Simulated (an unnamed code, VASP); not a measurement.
## One calculation of CsGaCl2, two programs

```xyz
8
Lattice="5.0835 0.2260 0.2224 -2.3259 4.3741 -0.9124 0.8745 -3.2577 16.0012" Properties=species:S:1:pos:R:3 pbc="T T T"
Cs    0.1996   -0.8260    4.0032
Cs    0.6802   -2.4222   11.9984
Ga   -0.7851   -2.7326    7.9488
Ga    2.0807   -2.1764   16.0504
Cl    0.3512    2.4477    5.3563
Cl    0.8768    0.8492   13.3292
Cl    2.8038    0.4994    1.9647
Cl    3.2432   -1.0986    9.9745
```

Change from the starting cell: cell x2, atoms moved at random (sigma 0.05 Å) and cell strained at random (1.5 %), then relaxed without symmetry.

Alike in both runs: functional PBE; k mesh 3 × 3 × 1; occupations gaussian, width 0.1 eV; no spin polarisation.

The unnamed code relaxed the structure, and its values are those at the end. VASP's run is a single point on that final structure, the one shown.

|  | VASP | unnamed code |
| --- | --- | --- |
| version | VASP 6.6.1 | unnamed code |
| potentials or method | VASP PAW PBE potentials, release 64 (Cs_sv, Ga_d, Cl), cutoff 520 eV | scalar-relativistic, plane waves, PAW |
| valence electrons in the cell | 72 | 72 |

The unnamed code gave:

| Quantity | Value |
| --- | --- |
| gap on the k mesh at the Fermi level (eV) | 3.36 |
| least direct gap on the mesh (eV) | 3.49 |
| pressure (GPa) | 0.0 |
| rms of the force components (eV/Å) | 0.006 |

Task: Which values does VASP return?

Result: gap on the k mesh at the Fermi level (eV): 3.35; least direct gap on the mesh (eV): 3.48; pressure (GPa): 0.0; rms of the force components (eV/Å): 0.009.

The k mesh is coarse, so the values compare programs but aren't converged. Spin-orbit coupling is off throughout.

Run times:

- unnamed code: 123 s of wall time on 1 thread of an Intel Xeon 6975P-C (Granite Rapids), started by `dft run input.yaml --threads 1 --pin off --max-ram 2048MiB --backend cpu --events-out ev --progress --plain --runs-dir out`.

Each run was timed once on a shared host, so it is rough. The unnamed code's time covers its whole relaxation, of 30 steps. The unnamed code was a development build.
